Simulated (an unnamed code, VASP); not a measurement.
**One calculation of Si16HF, two programs**

INCAR

```
SYSTEM = Si16HF
PREC = Accurate
ENCUT = 520
EDIFF = 1E-6
ISMEAR = 0
SIGMA = 0.05
LREAL = .False.
LASPH = .True.
NELM = 120
ALGO = Normal
ISIF = 2
LWAVE = .False.
LCHARG = .False.
LDIPOL = .True.
IDIPOL = 3
DIPOL = 0.5 0.5 0.298
GGA = PE
NBANDS = 51
GGA_COMPAT = .False.
NELMDL = -8
```

Contents of KPOINTS:

```
regular mesh
0
Gamma
  4 4 1
  0 0 0
```

POSCAR

```
Si16HF
1.0
    7.7350714036      0.0000000000      0.0000000000
    0.0000000000      7.7350714036      0.0000000000
    0.0000000000      0.0000000000     22.1115149105
Si F H
16 1 1
Direct
    0.0000000000      0.2500000000      0.1809012189
    0.0000000000      0.7500000000      0.1809012189
    0.5000000000      0.2500000000      0.1809012189
    0.5000000000      0.7500000000      0.1809012189
    0.0000000000      0.0000000000      0.2427414125
    0.0000000000      0.5000000000      0.2427414125
    0.5000000000      0.0000000000      0.2427414125
    0.5000000000      0.5000000000      0.2427414125
    0.2500000000      0.0000000000      0.3061985321
    0.2500000000      0.5000000000      0.3061985321
    0.7500000000      0.0000000000      0.3061985321
    0.7500000000      0.5000000000      0.3061985321
    0.2500000000      0.2500000000      0.3668457337
    0.2500000000      0.7500000000      0.3668457337
    0.7500000000      0.2500000000      0.3668457337
    0.7500000000      0.7500000000      0.3668457337
    0.1898842007      0.2500000000      0.4844315260
    0.3101157993      0.2500000000      0.4844315260
```

Input for the unnamed code:

```yaml
crystal:
  lattice:
    - [7.7350714036, 0.0, 0.0]
    - [0.0, 7.7350714036, 0.0]
    - [0.0, 0.0, 22.1115149105]
  atoms:
    - { symbol: Si, position: [0.0, 0.25, 0.1809012189] }
    - { symbol: Si, position: [0.0, 0.75, 0.1809012189] }
    - { symbol: Si, position: [0.5, 0.25, 0.1809012189] }
    - { symbol: Si, position: [0.5, 0.75, 0.1809012189] }
    - { symbol: Si, position: [0.0, 0.0, 0.2427414125] }
    - { symbol: Si, position: [0.0, 0.5, 0.2427414125] }
    - { symbol: Si, position: [0.5, 0.0, 0.2427414125] }
    - { symbol: Si, position: [0.5, 0.5, 0.2427414125] }
    - { symbol: Si, position: [0.25, 0.0, 0.3061985321] }
    - { symbol: Si, position: [0.25, 0.5, 0.3061985321] }
    - { symbol: Si, position: [0.75, 0.0, 0.3061985321] }
    - { symbol: Si, position: [0.75, 0.5, 0.3061985321] }
    - { symbol: Si, position: [0.25, 0.25, 0.3668457337] }
    - { symbol: Si, position: [0.25, 0.75, 0.3668457337] }
    - { symbol: Si, position: [0.75, 0.25, 0.3668457337] }
    - { symbol: Si, position: [0.75, 0.75, 0.3668457337] }
    - { symbol: F, position: [0.1898842007, 0.25, 0.484431526] }
    - { symbol: H, position: [0.3101157993, 0.25, 0.484431526] }
basis:
  ecutwfc: 420
kpoints:
  mp_grid: { grid: [4, 4, 1] }
hamiltonian:
  xc: pbe
  pseudopotentials: { kind: paw, paw: { folder: soft_1 } }
scf:
  occupations: { method: gaussian, width: 0.05 }
output:
  forces: true
  eigenvalues: true
efield:
  axis: 3
  dipole_correction: true
  ramp_width: 0.04
```

Alike in both runs: task single point; functional PBE; k mesh 4 × 4 × 1; occupations gaussian, width 0.05 eV; no spin polarisation.

|  | VASP | unnamed code |
| --- | --- | --- |
| version | VASP 6.6.1 | unnamed code |
| potentials or method | VASP PAW PBE potentials, release 64 (Si, F, H) | scalar-relativistic, plane waves, PAW |
| plane-wave cutoff (eV) | 520 | 420 |
| valence electrons in the cell | 72 | 72 |

VASP gave:

| Item | Value |
| --- | --- |
| gap on the k mesh at the Fermi level (eV) | none |
| rms of the force components (eV/Å) | 0.217 |

Question: Estimate the unnamed code's values.

Answer: gap on the k mesh at the Fermi level (eV): none; rms of the force components (eV/Å): 0.168.

Atom by atom the forces differ by 0.070 eV/Å (rms over components). A gap of «none» marks a metal or a gap that the smearing closes.

Cost of the runs:

|  | unnamed code | VASP |
| --- | --- | --- |
| wall time | 62 s | not given |
| run on | 1 thread | 1 core |
| processor | Arm Neoverse V2 | virtual AMD Turin |
| launch command | `dft run input.yaml --threads 1 --pin off --max-ram 3072MiB --backend cpu --events-out ev --progress --plain --runs-dir out` | `mpirun -np 1 vasp_std > vasp.out` |

Each run was timed once on a host shared with other jobs, which can slow it. A run may also have computed things that aren't shown. The unnamed code was a development build. These times show the scale of the cost.
